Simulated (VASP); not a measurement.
# Ga4SbAs3 (P-43m) in VASP: single point with r2SCAN

Aim: the single point of Ga4SbAs3 with r2SCAN.

Everything below comes from runs of VASP 6.6.1. Logs are shortened: lines on timing, memory, paths and dates and some standing lists are left out, and cuts for length are marked.

### Step 1. The cell of the first run

It takes space group P-43m (No. 215, cubic). The conventional cell has a = 5.764 Å, b = 5.764 Å, c = 5.764 Å, α = 90.00°, β = 90.00°, γ = 90.00°. Ga (site symmetry 3m) has 3 As at 2.47 Å and 1 Sb at 2.58 Å within 3.3 Å. Within 3.4 Å of Sb (site symmetry -43m) lie 4 Ga at 2.58 Å. As (site symmetry -42m) has 4 Ga at 2.47 Å within 3.3 Å.

### Step 2. Single point, r2SCAN, non-collinear spin, zero start, spin-orbit coupling

POSCAR reads:

```
Ga4SbAs3
1.0
    0.0000000000      5.7639000000      5.7639000000
    5.7639000000      0.0000000000      5.7639000000
    5.7639000000      5.7639000000      0.0000000000
Ga Sb As
8 2 6
Direct
   -0.0041700945     -0.0041700945     -0.0041700945
   -0.0041700945     -0.0041700945      0.5125102834
   -0.0041700945      0.5125102834     -0.0041700945
    0.0125102834      0.4958299055      0.4958299055
    0.5125102834     -0.0041700945     -0.0041700945
    0.4958299055      0.0125102834      0.4958299055
    0.4958299055      0.4958299055      0.0125102834
    0.4958299055      0.4958299055      0.4958299055
    0.1250000000      0.1250000000      0.1250000000
    0.6250000000      0.6250000000      0.6250000000
    0.1250000000      0.1250000000      0.6250000000
    0.1250000000      0.6250000000      0.1250000000
    0.1250000000      0.6250000000      0.6250000000
    0.6250000000      0.1250000000      0.1250000000
    0.6250000000      0.1250000000      0.6250000000
    0.6250000000      0.6250000000      0.1250000000
```

INCAR.step1 reads:

```
PREC = Accurate ; ENCUT = 520
ISMEAR = 0 ; SIGMA = 0.01
LREAL = Auto ; LASPH = T
NELM = 150 ; MAGMOM = 0 0 0 0 0 0 0 0 0 0 0 0 0 0 0 0 0 0 0 0 0 0 0 0 0 0 0 0 0 0 0 0 0 0 0 0 0 0 0 0 0 0 0 0 0 0 0 0
LSORBIT = T ; GGA_COMPAT = F
NBANDS = 170 ; GGA = PE
ALGO = Normal ; EDIFF = 1E-4
LWAVE = T ; LCHARG = F
KPAR = 4
```

INCAR.step2 reads:

```
PREC = Accurate ; ENCUT = 520
EDIFF = 1E-7 ; ISMEAR = 0
SIGMA = 0.01 ; LREAL = Auto
LASPH = T ; NELM = 150
ALGO = Normal ; ISIF = 2
LWAVE = F ; LCHARG = F
MAGMOM = 0 0 0 0 0 0 0 0 0 0 0 0 0 0 0 0 0 0 0 0 0 0 0 0 0 0 0 0 0 0 0 0 0 0 0 0 0 0 0 0 0 0 0 0 0 0 0 0 ; LORBIT = 11
LSORBIT = T ; GGA_COMPAT = F
LORBMOM = T ; METAGGA = R2SCAN
LMIXTAU = T ; NBANDS = 170
ISTART = 1 ; KPAR = 4
```

KPOINTS reads:

```
regular mesh
0
Gamma
  3 3 3
```

Potentials or basis: VASP PAW PBE potentials, release 64 (Ga_d, Sb, As).

Started as:

```console
cat potpaw_PBE.64/Ga_d/POTCAR potpaw_PBE.64/Sb/POTCAR potpaw_PBE.64/As/POTCAR > POTCAR
cp INCAR.step1 INCAR
mpirun -np 4 vasp_ncl > vasp.out
cp INCAR.step2 INCAR
mpirun -np 4 vasp_ncl > vasp.out
```

OUTCAR:

```text
PREC = Accurate
   ENCUT = 520
   EDIFF = 1E-7
   ISMEAR = 0
   LREAL = Auto
   LASPH = T
   NELM = 150
   ISIF = 2
   LORBIT = 11
   LSORBIT = T
   METAGGA = R2SCAN
   ISTART = 1

 ion  position               nearest neighbor table
   1  0.996  0.996  0.996-  11 2.47  12 2.47  14 2.47   9 2.58
   2  0.996  0.996  0.513-  13 2.47  15 2.47  11 2.47   9 2.58
   3  0.996  0.513  0.996-  13 2.47  16 2.47  12 2.47   9 2.58
   4  0.013  0.496  0.496-  11 2.47  12 2.47  13 2.47  10 2.58
   5  0.513  0.996  0.996-  15 2.47  16 2.47  14 2.47   9 2.58
   6  0.496  0.013  0.496-  11 2.47  14 2.47  15 2.47  10 2.58
[... 8 lines left out ...]
  15  0.625  0.125  0.625-   2 2.47   5 2.47   8 2.47   6 2.47
  16  0.625  0.625  0.125-   3 2.47   5 2.47   8 2.47   7 2.47

  LATTYP: Found a face centered cubic cell.
 ALAT       =    11.5278000000

  Lattice vectors:

 A1 = (   0.0000000000,   5.7639000000,   5.7639000000)
 A2 = (   5.7639000000,   0.0000000000,   5.7639000000)
 A3 = (   5.7639000000,   5.7639000000,   0.0000000000)

Analysis of symmetry for initial positions (statically):
=====================================================================
 Subroutine PRICEL returns following result:

  LATTYP: Found a simple cubic cell.
 ALAT       =     5.7639000000
[... 12 lines left out ...]
 Subroutine GETGRP returns: Found 24 space group operations
 (whereof  6 operations were pure point group operations)
 out of a pool of 48 trial point group operations.

The static configuration has the point symmetry C_3v.
 The point group associated with its full space group is T_d .

Analysis of symmetry for dynamics (positions and initial velocities):
=====================================================================
 Subroutine PRICEL returns following result:

  LATTYP: Found a simple cubic cell.
 ALAT       =     5.7639000000
[... 12 lines left out ...]
 Subroutine GETGRP returns: Found 24 space group operations
 (whereof  6 operations were pure point group operations)
 out of a pool of 48 trial point group operations.

The dynamic configuration has the point symmetry C_3v.
 The point group associated with its full space group is T_d .

Analysis of structural, dynamic, and magnetic symmetry:
=====================================================================
 Subroutine PRICEL returns following result:

  LATTYP: Found a simple cubic cell.
 ALAT       =     5.7639000000
[... 12 lines left out ...]
 Subroutine GETGRP returns: Found 24 space group operations
 (whereof  6 operations were pure point group operations)
 out of a pool of 48 trial point group operations.

The overall configuration has the point symmetry C_3v.
 The point group associated with its full space group is T_d .

 Subroutine INISYM returns: Found 24 space group operations
 (whereof  6 operations are pure point group operations),
 and found     2 'primitive' translations

----------------------------------------------------------------------------------------

                                     Primitive cell

  volume of cell :     191.4914

  direct lattice vectors                    reciprocal lattice vectors
    -5.763900000  0.000000000  0.000000000    -0.173493641  0.000000000  0.000000000
     0.000000000  0.000000000  5.763900000     0.000000000  0.000000000  0.173493641
     0.000000000  5.763900000  0.000000000     0.000000000  0.173493641  0.000000000

  length of vectors
     5.763900000  5.763900000  5.763900000     0.173493641  0.173493641  0.173493641

  position of ions in fractional coordinates (direct lattice)
     0.008340189  0.991659811  0.991659811
     0.491659811  0.991659811  0.508340189
     0.491659811  0.508340189  0.991659811
     0.008340189  0.508340189  0.508340189
     0.750000000  0.250000000  0.250000000
     0.250000000  0.250000000  0.750000000
     0.250000000  0.750000000  0.250000000
     0.750000000  0.750000000  0.750000000

  ion indices of the primitive-cell ions
   primitive index   ion index
                 1           1
                 2           2
                 3           3
                 4           5
                 5           9
                 6          11
                 7          12
                 8          14
[... 915 lines left out ...]
  Total        2.1279923      2.1279923      2.1279923     -0.0000000      0.0000000     -0.0000000
  in kB        8.9022816      8.9022816      8.9022816     -0.0000000      0.0000000     -0.0000000
  external PRESSURE =       8.9022816 kB  Pullay stress =       0.0000000 kB

 VOLUME and BASIS-vectors are now :
 -----------------------------------------------------------------------------
  energy-cutoff  :      520.00
  volume of cell :      382.98
      direct lattice vectors                 reciprocal lattice vectors
     0.000000000  5.763900000  5.763900000    -0.086746821  0.086746821  0.086746821
     5.763900000  0.000000000  5.763900000     0.086746821 -0.086746821  0.086746821
     5.763900000  5.763900000  0.000000000     0.086746821  0.086746821 -0.086746821

 POSITION                                       TOTAL-FORCE (eV/Angst)
 -----------------------------------------------------------------------------------
     11.47973     11.47973     11.47973        -0.003757     -0.003757     -0.003757
      8.69392      8.69392     11.47973         0.003757      0.003757     -0.003757
      8.69392     11.47973      8.69392         0.003757     -0.003757      0.003757
      5.71583      2.93002      2.93002        -0.003757      0.003757      0.003757
     11.47973      8.69392      8.69392        -0.003757      0.003757      0.003757
      2.93002      5.71583      2.93002         0.003757     -0.003757      0.003757
[... 8 lines left out ...]
      4.32292      7.20487      4.32292        -0.000000     -0.000000     -0.000000
      4.32292      4.32292      7.20487        -0.000000     -0.000000     -0.000000
 -----------------------------------------------------------------------------------
    total drift:                               -0.000004     -0.000004     -0.000004

  FREE ENERGIE OF THE ION-ELECTRON SYSTEM (eV)
  ---------------------------------------------------
  free  energy   TOTEN  =      -237.1172903188 eV

  energy  without entropy=     -237.1172903188  energy(sigma->0) =     -237.11729032

 orbital moment (x)

 # of ion     p       d       tot
 ----------------------------------------
  1         0.000  -0.000   0.000
  2         0.000  -0.000   0.000
  3        -0.000  -0.000  -0.000
  4         0.000  -0.000   0.000
  5        -0.000  -0.000  -0.000
  6        -0.000  -0.000  -0.000
[... 8 lines left out ...]
 15        -0.000  -0.000  -0.000
 16        -0.000   0.000  -0.000
 ----------------------------------------
            0.000  -0.000   0.000

 orbital moment (y)

 # of ion     p       d       tot
 ----------------------------------------
  1         0.000   0.000   0.000
  2        -0.000  -0.000  -0.000
  3         0.000   0.000   0.000
  4         0.000  -0.000   0.000
  5         0.000   0.000   0.000
  6         0.000  -0.000   0.000
[... 8 lines left out ...]
 15        -0.000  -0.000  -0.000
 16         0.000   0.000   0.000
 ----------------------------------------
            0.000   0.000   0.000

 orbital moment (z)

 # of ion     p       d       tot
 ----------------------------------------
  1         0.000  -0.000   0.000
  2         0.000   0.000   0.000
  3        -0.000   0.000  -0.000
  4         0.000  -0.000   0.000
  5         0.000  -0.000   0.000
  6         0.000  -0.000  -0.000
[... 8 lines left out ...]
 15         0.000   0.000   0.000
 16         0.000   0.000   0.000
 ----------------------------------------
            0.000  -0.000   0.000

 Spin-Orbit-Coupling matrix elements

 Ion:    1  E_soc:     -0.0115109
 l=   1
     0.0000000    -0.0011161    -0.0011161
    -0.0011161     0.0000000    -0.0011161
    -0.0011161    -0.0011161     0.0000000
 l=   2
     0.0000000    -0.0001589     0.0000000    -0.0001589    -0.0006435
    -0.0001589     0.0000000    -0.0004826    -0.0001589    -0.0001609
     0.0000000    -0.0004826     0.0000000    -0.0004826     0.0000000
    -0.0001589    -0.0001589    -0.0004826     0.0000000    -0.0001609
    -0.0006435    -0.0001609     0.0000000    -0.0001609     0.0000000
 l=   3
     0.0000000     0.0000000     0.0000000     0.0000000     0.0000000     0.0000000     0.0000000
     0.0000000     0.0000000     0.0000000     0.0000000     0.0000000     0.0000000     0.0000000
     0.0000000     0.0000000     0.0000000     0.0000000     0.0000000     0.0000000     0.0000000
     0.0000000     0.0000000     0.0000000     0.0000000     0.0000000     0.0000000     0.0000000
[... 289 lines left out ...]
 l=   2
     0.0000000    -0.0000036     0.0000000    -0.0000036    -0.0000051
    -0.0000036     0.0000000    -0.0000031    -0.0000043    -0.0000009
     0.0000000    -0.0000031     0.0000000    -0.0000031     0.0000000
    -0.0000036    -0.0000043    -0.0000031     0.0000000    -0.0000009
    -0.0000051    -0.0000009     0.0000000    -0.0000009     0.0000000
 l=   3
     0.0000000     0.0000000     0.0000000     0.0000000     0.0000000     0.0000000     0.0000000
     0.0000000     0.0000000     0.0000000     0.0000000     0.0000000     0.0000000     0.0000000
     0.0000000     0.0000000     0.0000000     0.0000000     0.0000000     0.0000000     0.0000000
     0.0000000     0.0000000     0.0000000     0.0000000     0.0000000     0.0000000     0.0000000
     0.0000000     0.0000000     0.0000000     0.0000000     0.0000000     0.0000000     0.0000000
     0.0000000     0.0000000     0.0000000     0.0000000     0.0000000     0.0000000     0.0000000
     0.0000000     0.0000000     0.0000000     0.0000000     0.0000000     0.0000000     0.0000000

 total charge

# of ion       s       p       d       tot
------------------------------------------
    1        0.851   0.791   9.990  11.633
    2        0.851   0.791   9.990  11.633
    3        0.851   0.791   9.990  11.633
    4        0.851   0.791   9.990  11.633
    5        0.851   0.791   9.990  11.633
    6        0.851   0.791   9.990  11.633
[... 8 lines left out ...]
   15        1.203   1.620   0.031   2.854
   16        1.203   1.620   0.031   2.854
--------------------------------------------------
tot         16.222  18.932  80.171 115.326

 magnetization (x)

# of ion       s       p       d       tot
------------------------------------------
    1       -0.000   0.000   0.000  -0.000
    2        0.000  -0.000  -0.000  -0.000
    3        0.000  -0.000   0.000   0.000
    4       -0.000   0.000   0.000   0.000
    5       -0.000   0.000  -0.000  -0.000
    6        0.000  -0.000   0.000   0.000
[... 8 lines left out ...]
   15       -0.000  -0.000  -0.000  -0.000
   16        0.000   0.000  -0.000  -0.000
--------------------------------------------------
tot         -0.000  -0.000   0.000  -0.000

 magnetization (y)

# of ion       s       p       d       tot
------------------------------------------
    1        0.000   0.000  -0.000   0.000
    2       -0.000  -0.000   0.000  -0.000
    3       -0.000   0.000   0.000   0.000
    4       -0.000  -0.000  -0.000  -0.000
    5       -0.000  -0.000   0.000  -0.000
    6       -0.000   0.000   0.000  -0.000
[... 8 lines left out ...]
   15        0.000   0.000   0.000   0.000
   16        0.000   0.000   0.000   0.000
--------------------------------------------------
tot         -0.000  -0.000  -0.000  -0.000

 magnetization (z)

# of ion       s       p       d       tot
------------------------------------------
    1        0.000   0.000   0.000   0.000
    2        0.000  -0.000   0.000   0.000
    3        0.000   0.000  -0.000   0.000
    4       -0.000  -0.000  -0.000  -0.000
    5       -0.000  -0.000  -0.000  -0.000
    6        0.000   0.000  -0.000   0.000
[... 8 lines left out ...]
   15        0.000  -0.000  -0.000  -0.000
   16        0.000   0.000  -0.000   0.000
--------------------------------------------------
tot         -0.000  -0.000   0.000  -0.000
```

Run time: 43 min. Hardware: 4 MPI ranks of AMD EPYC 9R14 (Zen 4), shared host; peak memory 2.5 GiB.

Results:

```
Free energy                                           : -237.1173 eV
Pressure                                              : 0.9 GPa
Largest force                                         : 0.007 eV/Å
Net moment                                            : 0.00 μB per cell
Valence electrons inside the program's atomic spheres : Ga 11.63; Sb 2.57; As 2.85
```

Forces on the atoms (eV/Å):
```
Ga  -0.004 -0.004 -0.004
Ga   0.004  0.004 -0.004
Ga   0.004 -0.004  0.004
Ga  -0.004  0.004  0.004
Ga  -0.004  0.004  0.004
Ga   0.004 -0.004  0.004
Ga   0.004  0.004 -0.004
Ga  -0.004 -0.004 -0.004
Sb   0.000  0.000  0.000
Sb   0.000  0.000  0.000
As   0.000  0.000  0.000
As   0.000  0.000  0.000
As   0.000  0.000  0.000
As   0.000  0.000  0.000
As   0.000  0.000  0.000
As   0.000  0.000  0.000
```

Moments on the atoms (μB; x, y, z):
```
Ga  0.00 0.00 0.00
Ga  0.00 0.00 0.00
Ga  0.00 0.00 0.00
Ga  0.00 0.00 0.00
Ga  0.00 0.00 0.00
Ga  0.00 0.00 0.00
Ga  0.00 0.00 0.00
Ga  0.00 0.00 0.00
Sb  0.00 0.00 0.00
Sb  0.00 0.00 0.00
As  0.00 0.00 0.00
As  0.00 0.00 0.00
As  0.00 0.00 0.00
As  0.00 0.00 0.00
As  0.00 0.00 0.00
As  0.00 0.00 0.00
```

Caveat: the PAW data sets were made with another functional, which shifts forces and pressure a little.
